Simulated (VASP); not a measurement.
Wanted: the native input for a VASP 6.6.1 run.

```
Task                   : single point
Functional             : PBEsol
Potentials or basis    : VASP PAW PBE potentials, release 64 (Co, W_sv)
Cutoff                 : 520 eV
k mesh                 : 12 × 12 × 12
Occupations            : gaussian, width 0.15 eV
Spin                   : no spin polarisation
Dipole correction      : no
Further INCAR settings : ALGO = Fast; EDIFF = 1e-07; NBANDS = 34
```

The structure of CoW3 lies in POSCAR:

```
CoW3
1.0
    3.8582449768      0.0000000000      0.0000000000
    0.0000000000      3.8582449768      0.0000000000
    0.0000000000      0.0000000000      3.6653327280
Co W
1 3
Direct
    0.0000000000      0.0000000000      0.0000000000
    0.0000000000      0.5000000000      0.5000000000
    0.5000000000      0.0000000000      0.5000000000
    0.5000000000      0.5000000000      0.0000000000
```

This cell differs from its parent crystal: strain +0.000 along x and y, -0.050 along z.

One way to write it, as run:

INCAR

```
SYSTEM = CoW3
PREC = Accurate ; ENCUT = 520
EDIFF = 1E-7 ; ISMEAR = 0
SIGMA = 0.15 ; LREAL = .False.
LASPH = .True. ; NELM = 60
ALGO = Fast ; ISIF = 2
LWAVE = .False. ; LCHARG = .False.
GGA = PS ; NBANDS = 34
```

KPOINTS

```
regular mesh
0
Gamma
  12 12 12
  0 0 0
```

Potentials or basis: VASP PAW PBE potentials, release 64 (Co, W_sv).

Run with:

```console
$ cat potpaw_PBE.64/Co/POTCAR potpaw_PBE.64/W_sv/POTCAR > POTCAR
$ mpirun -np 1 vasp_std > vasp.out
```

It gave:

```yaml
Pressure: 18.0 GPa
Band_gap_on_the_k_mesh: zero (an odd number of electrons rules out a gap without spin polarisation)
```

Caveat: the cell differs from its parent crystal (strain +0.000 along x and y, -0.050 along z); the cell stands under pressure; the PAW data sets were made with another functional, which shifts forces and pressure a little; spin-orbit coupling is left out, which moves the levels of the heavy elements; the run has no spin polarisation.

Wall time 7.7 min on 1 thread of Intel(R) Xeon(R) 6975P-C (Granite Rapids) (shared host), peak memory 0.39 GiB.
